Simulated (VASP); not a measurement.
Input of a VASP 6.6.1 run:

File POSCAR:

```
Zr
1.0
    5.2395966066      0.0000000000      0.0000000000
   -2.6197983033      4.5376237669      0.0000000000
    0.0000000000      0.0000000000      5.3761436365
Zr
4
Direct
    0.6666666667      0.3333333333      0.0000000000
    0.3333333333      0.6666666667      0.5000000000
    0.6666666667      0.3333333333      0.5000000000
    0.3333333333      0.6666666667      1.0000000000
```

File INCAR.step1:

```
SYSTEM = Zr
ALGO = Normal ; EDIFF = 1E-4
ENCUT = 520 ; GGA = PE
ISMEAR = 0 ; LASPH = .TRUE.
LCHARG = .FALSE. ; LREAL = .FALSE.
LWAVE = .TRUE. ; NBANDS = 32
NELM = 100 ; PREC = Accurate
SIGMA = 0.1
```

File INCAR.step2:

```
SYSTEM = Zr
ALGO = Normal ; EDIFF = 1E-6
ENCUT = 520 ; ISIF = 2
ISMEAR = 0 ; ISTART = 1
LASPH = .TRUE. ; LCHARG = .TRUE.
LELF = .TRUE. ; LMIXTAU = .TRUE.
LREAL = .FALSE. ; LVHAR = .TRUE.
LWAVE = .FALSE. ; METAGGA = R2SCAN
NBANDS = 32 ; NELM = 100
PREC = Accurate ; SIGMA = 0.1
```

File KPOINTS:

```
k-points
0
G
  12 12 8
  0 0 0
```

Potentials or basis: VASP PAW PBE potentials, release 64 (Zr_sv).

Run with:

```console
$ cat potpaw_PBE.64/Zr_sv/POTCAR > POTCAR
$ cp INCAR.step1 INCAR
$ mpirun -np 1 vasp_std > vasp.out
$ cp INCAR.step2 INCAR
$ mpirun -np 1 vasp_std > vasp.out
```

Question: Estimate the pressure.

Answer: 0.1 GPa.

Question: Estimate the band gap on the k mesh.

Answer: Zero (bands 24 and 25 overlap by 1.09 eV).

Stress tensor (GPa, compression positive):
```
0.02 0.00 0.00
0.00 0.02 0.00
0.00 0.00 0.17
```

Caveat: the PAW data sets were made with another functional, which shifts forces and pressure a little.

Run time: the r2SCAN single point behind this (4 atoms in its input) took 15 min (wall time) on one MPI rank of AMD EPYC 9R45 (Zen 5). The host was shared with other jobs, which can slow a run.
